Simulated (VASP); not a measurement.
Set up this calculation in VASP 6.6.1, as the native input.

```yaml
Task: single point
Functional: PBE
Potentials_or_basis: VASP PAW PBE potentials, release 64 (Ta_pv, Sb)
Cutoff: 520 eV
k_mesh: 13 × 13 × 12
Occupations: fermi-dirac, width 0.05 eV
Spin: no spin polarisation
Dipole_correction: no
Further_INCAR_settings: ALGO = Normal; EDIFF = 1e-07; NBANDS = 15
```

The structure of TaSb (WC type) lies in POSCAR:

```
TaSb
1.0
    3.0478222622      0.0000000000      0.0000000000
   -1.5239111311      2.6394915053      0.0000000000
    0.0000000000      0.0000000000      3.8838531013
Ta Sb
1 1
Direct
    0.0000000000      0.0000000000      0.0000000000
    0.3333333333      0.6666666667      0.5000000000
```

One way to write it, as run:

INCAR

```
PREC = Accurate ; ENCUT = 520
EDIFF = 1E-7 ; ISMEAR = -1
SIGMA = 0.05 ; LREAL = False
LASPH = True ; NELM = 80
ALGO = Normal ; ISIF = 2
LWAVE = False ; LCHARG = False
GGA = PE ; NBANDS = 15
```

KPOINTS

```
regular mesh
0
Gamma
  13 13 12
```

Potentials or basis: VASP PAW PBE potentials, release 64 (Ta_pv, Sb).

Run with:

```sh
$ cat potpaw_PBE.64/Ta_pv/POTCAR potpaw_PBE.64/Sb/POTCAR > POTCAR
$ mpirun -np 1 vasp_std > vasp.out
```

Results of the run:

```yaml
Pressure: 71.8 GPa
Band_gap_on_the_k_mesh: zero (bands 8 and 9 overlap by 1.71 eV)
```

Caveat: the cell stands under pressure; spin-orbit coupling is left out, which moves the levels of the heavy elements.

It took 42 s on 1 thread of Intel Xeon 8481C, on a shared host, peak memory 0.2 GiB.
